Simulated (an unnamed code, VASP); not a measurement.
**Two plane-wave programs on BeZn2TeS2**

INCAR

```
SYSTEM = BeZn2TeS2
  PREC = Accurate
  ENCUT = 600
  EDIFF = 1E-6
  ISMEAR = 0
  SIGMA = 0.1
  LREAL = .False.
  LASPH = .True.
  NELM = 100
  ALGO = Normal
  ISIF = 3
  LWAVE = .False.
  LCHARG = .False.
  GGA = PE
  IBRION = 2
  NSW = 90
  EDIFFG = -0.04
```

Contents of KPOINTS:

```
Automatic mesh
0
Gamma
  4 4 4
  0 0 0
```

POSCAR

```
BeZn2TeS2
1.0
    4.2050575900      0.0000000000      0.0000000000
    0.0000000000      4.2050575900      0.0000000000
    0.0000000000      0.0000000000      7.1224407800
Be Zn Te S
1 2 1 2
Direct
    0.5000000000      0.5000000000      0.0000000000
    0.5000000000      0.0000000000      0.3183099900
    0.0000000000      0.5000000000      0.6816900100
    0.0000000000      0.0000000000      0.0000000000
    0.5000000000      0.0000000000      0.8327630200
    0.0000000000      0.5000000000      0.1672369800
```

Input for the unnamed code:

```yaml
crystal:
  lattice:
    - [4.20505759, 0.0, 0.0]
    - [0.0, 4.20505759, 0.0]
    - [0.0, 0.0, 7.12244078]
  atoms:
    - { symbol: Be, position: [0.5, 0.5, 0.0] }
    - { symbol: Zn, position: [0.5, 0.0, 0.31830999] }
    - { symbol: Zn, position: [0.0, 0.5, 0.68169001] }
    - { symbol: Te, position: [0.0, 0.0, 0.0] }
    - { symbol: S, position: [0.5, 0.0, 0.83276302] }
    - { symbol: S, position: [0.0, 0.5, 0.16723698] }
basis:
  ecutwfc: 420
kpoints:
  mp_grid: { grid: [4, 4, 4] }
hamiltonian:
  xc: pbe
scf:
  occupations: { method: gaussian, width: 0.1 }
  lower_state_search: "off"
output:
  forces: true
  stress: true
  eigenvalues: true
relax:
  adjacent_minimum: "off"
  f_tol: 0.04
  max_steps: 70
  cell: { stress_tol: 0.4 }
```

Change from the starting cell: species swapped into the Pr2FeSi2Ru type (P-4m2, No. 115).

Alike in both runs: task relaxation of cell and atoms; functional PBE; k mesh 4 × 4 × 4; occupations gaussian, width 0.1 eV; no spin polarisation.

```csv
,VASP,unnamed code
version,VASP 6.6.1,unnamed code
potentials or method,"VASP PAW PBE potentials, release 64 (Be, Zn, Te, S), cutoff 600 eV","scalar-relativistic, plane waves, PAW"
valence electrons in the cell,44,54
```

```tsv
	VASP	unnamed code	unnamed code less VASP
gap on the k mesh at the Fermi level, each at its own relaxed structure (eV)	none	none	-
relaxed volume (Å³/atom)	25.83	27.14	+1.305
relaxed cell length with the largest relative difference (Å)	6.657	6.776	+0.1187
```

A gap of «none» marks a metal or a gap that the smearing closes. One of these differences is far larger than is usual between the two programs; its cause wasn't traced. VASP's potentials hold 44 valence electrons a cell and the unnamed code's 54, so a difference there can come from the potentials and not from the codes.

The k mesh is coarse, so the values compare programs but aren't converged. Spin-orbit coupling is off throughout. Noted on VASP's run: the volume moved by over 15 %.

How long it took:

- unnamed code: 297 s of wall time on 1 thread of an Intel Xeon at 2.5 GHz (Skylake/Cascade Lake), started by `dft run input.yaml --threads 1 --pin off --max-ram 2560MiB --backend cpu --events-out ev --progress --plain --runs-dir out`.

Each time is that of a single run on a host shared with other jobs, which can slow it. The unnamed code's time covers its whole relaxation, of 12 steps. The unnamed code was a development build. These times show the scale of the cost.
